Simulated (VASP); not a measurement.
# Si in VASP: further runs, part 3 of 3

VASP 6.6.1. Earlier steps stand in the parts before.

### Step 5. Single point, PBE (strained and its atoms moved)

File INCAR:

```
PREC = Accurate ; ENCUT = 520
EDIFF = 1E-6 ; ISMEAR = 0
SIGMA = 0.02 ; LREAL = False
LASPH = True ; NELM = 100
ALGO = Normal ; ISIF = 2
LWAVE = False ; LCHARG = True
GGA = PE ; LELF = True
LVHAR = True ; NBANDS = 11
```

File KPOINTS:

```
Automatic mesh
0
Gamma
  10 10 10
```

File POSCAR:

```
Si
1.0
    0.0543094000      2.7176695307      2.7176695307
    2.7176695307      0.0543094000      2.7176695307
    2.7176695307      2.7176695307      0.0543094000
Si
2
Direct
    0.4968107716      0.4968107716      0.4968107716
    0.7531892284      0.7531892284      0.7531892284
```

Potentials or basis: VASP PAW PBE potentials, release 64 (Si).

Run with:

```console
cat potpaw_PBE.64/Si/POTCAR > POTCAR
mpirun -np 1 vasp_std > vasp.out
```

OUTCAR:

```text
PREC = Accurate
   ENCUT = 520
   EDIFF = 1E-6
   ISMEAR = 0
   LREAL = False
   LASPH = True
   NELM = 100
   ISIF = 2
   GGA = PE

 ion  position               nearest neighbor table
   1  0.497  0.497  0.497-   2 2.29   2 2.29   2 2.29   2 2.44
   2  0.753  0.753  0.753-   1 2.29   1 2.29   1 2.29   1 2.44

  LATTYP: Found a trigonal (rhomboedric) cell.
 ALAT       =     3.8437488039
 COS(alpha) =     0.5198800053

  Lattice vectors:

 A1 = (   0.0543094000,   2.7176695307,   2.7176695307)
 A2 = (   2.7176695307,   0.0543094000,   2.7176695307)
 A3 = (   2.7176695307,   2.7176695307,   0.0543094000)

Analysis of symmetry for initial positions (statically):
=====================================================================
 Subroutine PRICEL returns:
 Original cell was already a primitive cell.

 Routine SETGRP: Setting up the symmetry group for a
 trigonal (rhombohedral) supercell.

 Subroutine GETGRP returns: Found 12 space group operations
 (whereof  6 operations were pure point group operations)
 out of a pool of 12 trial point group operations.

The static configuration has the point symmetry C_3v.
 The point group associated with its full space group is D_3d.

Analysis of symmetry for dynamics (positions and initial velocities):
=====================================================================
 Subroutine PRICEL returns:
 Original cell was already a primitive cell.

 Routine SETGRP: Setting up the symmetry group for a
 trigonal (rhombohedral) supercell.

 Subroutine GETGRP returns: Found 12 space group operations
 (whereof  6 operations were pure point group operations)
 out of a pool of 12 trial point group operations.

The dynamic configuration has the point symmetry C_3v.
 The point group associated with its full space group is D_3d.

 Subroutine INISYM returns: Found 12 space group operations
 (whereof  6 operations are pure point group operations),
 and found     1 'primitive' translations

----------------------------------------------------------------------------------------

                                     Primitive cell

  volume of cell :      38.9408

  direct lattice vectors                    reciprocal lattice vectors
     0.054309400  2.717669531  2.717669531    -0.189590030  0.185875529  0.185875529
     2.717669531  0.054309400  2.717669531     0.185875529 -0.189590030  0.185875529
     2.717669531  2.717669531  0.054309400     0.185875529  0.185875529 -0.189590030

  length of vectors
     3.843748804  3.843748804  3.843748804     0.324104619  0.324104619  0.324104619

  position of ions in fractional coordinates (direct lattice)
     0.496810772  0.496810772  0.496810772
     0.753189228  0.753189228  0.753189228

  ion indices of the primitive-cell ions
   primitive index   ion index
                 1           1
                 2           2

----------------------------------------------------------------------------------------

 KPOINTS: Automatic mesh

Automatic generation of k-mesh.
 Grid dimensions read from file:
 generate k-points for:   10   10   10

 Generating k-lattice:

  Cartesian coordinates                     Fractional coordinates (reciprocal lattice)
    -0.018959003  0.018587553  0.018587553     0.100000000 -0.000000000 -0.000000000
     0.018587553 -0.018959003  0.018587553    -0.000000000  0.100000000 -0.000000000
     0.018587553  0.018587553 -0.018959003    -0.000000000 -0.000000000  0.100000000

  Length of vectors
     0.032410462  0.032410462  0.032410462

  Shift w.r.t. Gamma in fractional coordinates (k-lattice)
     0.000000000  0.000000000  0.000000000

 Subroutine IBZKPT returns following result:
 ===========================================

 Found    116 irreducible k-points:

 Following reciprocal coordinates:
            Coordinates               Weight
  0.000000  0.000000  0.000000      1.000000
  0.100000 -0.000000 -0.000000      6.000000
  0.200000 -0.000000 -0.000000      6.000000
  0.300000  0.000000  0.000000      6.000000
  0.400000  0.000000  0.000000      6.000000
  0.500000  0.000000 -0.000000      3.000000
[... 16 lines left out ...]
  0.300000  0.300000 -0.000000      6.000000
  0.400000  0.300000 -0.000000     12.000000
 [... further k-points ...]
   k-points           NKPTS =    116   k-points in BZ     NKDIM =    116   number of bands    NBANDS=     11
   number of dos      NEDOS =    301   number of ions     NIONS =      2
   total plane-waves  NPLWV =  27000
   dimension x,y,z NGX =    30 NGY =   30 NGZ =   30
   dimension x,y,z NGXF=    60 NGYF=   60 NGZF=   60
   ions per type =               2
   NGX,Y,Z   is equivalent  to a cutoff of  12.98, 12.98, 12.98 a.u.
   NGXF,Y,Z  is equivalent  to a cutoff of  25.95, 25.95, 25.95 a.u.
 SYSTEM =  unknown system
   PREC   = accura    normal or accurate (medium, high low for compatibility)
   ISTART =      0    job   : 0-new  1-cont  2-samecut
   ICHARG =      2    charge: 1-file 2-atom 10-const
   ISPIN  =      1    spin polarized calculation?
   LNONCOLLINEAR =      F non collinear calculations
   LSORBIT =      F    spin-orbit coupling
   LASPH  =      T    aspherical Exc in radial PAW
   ENCUT  =  520.0 eV  38.22 Ry    6.18 a.u.   7.15  7.15  7.15*2*pi/ulx,y,z
   NELM   =    100;   NELMIN=  2; NELMDL= -5     # of ELM steps
   EDIFF  = 0.1E-05   stopping-criterion for ELM
   LREAL  =      F    real-space projection
   EDIFFG = 0.1E-04   stopping-criterion for IOM
   NSW    =      0    number of steps for IOM
   IBRION =     -1    ionic relax: 0-MD 1-quasi-New 2-CG
   NFREE  =      0    steps in history (QN), initial steepest desc. (CG)
   ISIF   =      2    stress and relaxation
   ISYM   =      2    0-nonsym 1-usesym 2-fastsym
   POTIM  = 0.5000    time-step for ionic-motion
   TEBEG  =    0.0;   TEEND  =   0.0 temperature during run
   PSTRESS=    0.0 pullay stress
   NELECT =       8.0000    total number of electrons
   NUPDOWN=      -1.0000    fix difference up-down
   EMIN   =  10.00;   EMAX   =-10.00  energy-range for DOS
   EFERMI =   0.00;   METHOD = LEGACY
   ISMEAR =     0;   SIGMA  =   0.02  broadening in eV -4-tet -1-fermi 0-gaus
   EFERMI_NEDOS =   21; number of points for ismear=-14 and -15
   IALGO  =     38    algorithm
   IMIX   =      4    mixing-type and parameters
     AMIX     =   0.40;   BMIX     =  1.00
     AMIX_MAG =   1.60;   BMIX_MAG =  1.00
  volume/ion in A,a.u.               =      19.47       131.39
  Fermi-wavevector in a.u.,A,eV,Ry     =   0.965984  1.825446 12.695945  0.933126
  Thomas-Fermi vector in A             =   2.095747
   LORBIT       =      0    0 simple, 1 ext, 2 COOP (PROOUT), +10 PAW based schemes
   GGA     = PE    functional components
   LHFCALC =     F    Hartree Fock is set to
   AEXX    =    0.0000 exact exchange contribution
   IVDW    =     0    specifies the selected vdW correction
   LEPSILON=     F    determine dielectric tensor
   LRPA    =     F    only Hartree local field effects (RPA)
 non-spin polarized calculation
 Gauss-broadening in eV      SIGMA  =   0.02
  energy-cutoff  :      520.00
  volume of cell :       38.94
 maximum number of plane-waves:      1066
 NGX is ok and might be reduce to    30
   NGX = 15   NGY = 15   NGZ = 15

 number of electron       8.0000000 magnetization

 Free energy of the ion-electron system (eV)
  ---------------------------------------------------
  ext. energy  EPLUGINS =         0.00000000
  ---------------------------------------------------
  free energy    TOTEN  =       -10.76081986 eV

  energy without entropy =      -10.76081986  energy(sigma->0) =      -10.76081986

 E-fermi :   6.5411     XC(G=0):  -9.5172

 val. band max:        6.3891419224   @ k =   0.0000   0.0000   0.0000
 cond. band min:       6.6407817325   @ k =   0.4000   0.4000   0.0000
 fundamental gap:      0.2516398101
 Fermi energy:         6.5411309577

 k-point     1 :       0.0000    0.0000    0.0000
  band No.  band energies     occupation
      1      -6.0570      2.00000
      2       5.9672      2.00000
      3       5.9672      2.00000
      4       6.3891      2.00000
      5       8.1138      0.00000
      6       8.9171      0.00000
      7       8.9171      0.00000
      8       9.8837      0.00000
      9      13.8618      0.00000
     10      13.8618      0.00000
     11      14.1886      0.00000
[... 309 lines left out ...]
 k-point    24 :       0.4000    0.3000   -0.0000
  band No.  band energies     occupation
      1      -3.8407      2.00000
      2       0.6512      2.00000
      3       3.1543      2.00000
      4       3.5953      2.00000
      5       7.1301      0.00000
      6       8.3509      0.00000
      7      13.1894      0.00000
      8      13.2598      0.00000
      9      16.5802      0.00000
     10      17.2007      0.00000
     11      18.4797      0.00000

 [... further k-points ...]
[... 5 lines left out ...]
  --------------------------------------------------------------------------------------
  -------------------------------------------------------------------------------------
  Total        1.3141911      1.3141911      1.3141911     -0.8473031     -0.8473031     -0.8473031
  in kB       54.0710472     54.0710472     54.0710472    -34.8614183    -34.8614183    -34.8614183
  external PRESSURE =      54.0710472 kB  Pullay stress =       0.0000000 kB

 VOLUME and BASIS-vectors are now :
 -----------------------------------------------------------------------------
  energy-cutoff  :      520.00
  volume of cell :       38.94
      direct lattice vectors                 reciprocal lattice vectors
     0.054309400  2.717669531  2.717669531    -0.189590030  0.185875529  0.185875529
     2.717669531  0.054309400  2.717669531     0.185875529 -0.189590030  0.185875529
     2.717669531  2.717669531  0.054309400     0.185875529  0.185875529 -0.189590030

 POSITION                                       TOTAL-FORCE (eV/Angst)
 -----------------------------------------------------------------------------------
      2.72732      2.72732      2.72732         0.617444      0.617444      0.617444
      4.13474      4.13474      4.13474        -0.617444     -0.617444     -0.617444
 -----------------------------------------------------------------------------------
    total drift:                                0.000000      0.000000     -0.000000

  FREE ENERGIE OF THE ION-ELECTRON SYSTEM (eV)
  ---------------------------------------------------
  free  energy   TOTEN  =       -10.7608198596 eV

  energy  without entropy=      -10.7608198596  energy(sigma->0) =      -10.76081986
```

stdout:

```text
POSCAR found type information on POSCAR Si
 POSCAR found :  1 types and       2 ions
 scaLAPACK will be used
 LDA part: xc-table for (Slater+PW92), standard interpolation
 POSCAR, INCAR and KPOINTS ok, starting setup
 FFT: planning ... GRIDC
 FFT: planning ... GRID_SOFT
 FFT: planning ... GRID
 WAVECAR not read
 entering main loop
```

Wall time 93 s (1 thread of Intel Xeon 6975P-C, shared host); peak memory 0.18 GiB.

Results:

```
Free energy            : -10.7608 eV
Pressure               : 5.4 GPa
Largest force          : 1.069 eV/Å
Band gap on the k mesh : 0.25 eV, indirect (least direct gap 1.72 eV)
```

Forces on the atoms (eV/Å):
```
Si   0.617  0.617  0.617
Si  -0.617 -0.617 -0.617
```

Caveat: the cell differs from its parent crystal (strained and its atoms moved); forces of over 1 eV/Å act on the atoms, so gaps and moduli don't describe the material at rest. A k mesh can miss the band edges.

### Step 6. Summary

```csv
cell,gap on the mesh (eV),pressure (GPa)
"a = 3.763 Å, angles 60.0°, 2 atoms",0.47,8.7
"a = 3.821 Å, angles 60.0°, 2 atoms",0.56,3.4
"a = 4.001 Å, angles 60.0°, 2 atoms",0.77,-7.3
"a = 3.844 Å, angles 58.7°, 2 atoms",0.25,5.4
```

Alike in all rows: task single point; level PBE; potentials or basis VASP PAW PBE potentials, release 64 (Si); no spin polarisation; k mesh 10 × 10 × 10; cutoff (eV) 520; smearing gaussian 0.02 eV.

Caveats: forces of over 1 eV/Å act on the atoms, so gaps and moduli don't describe the material at rest (some runs).

Total energies depend on the potentials used, so only differences within one code and one set of settings carry meaning.
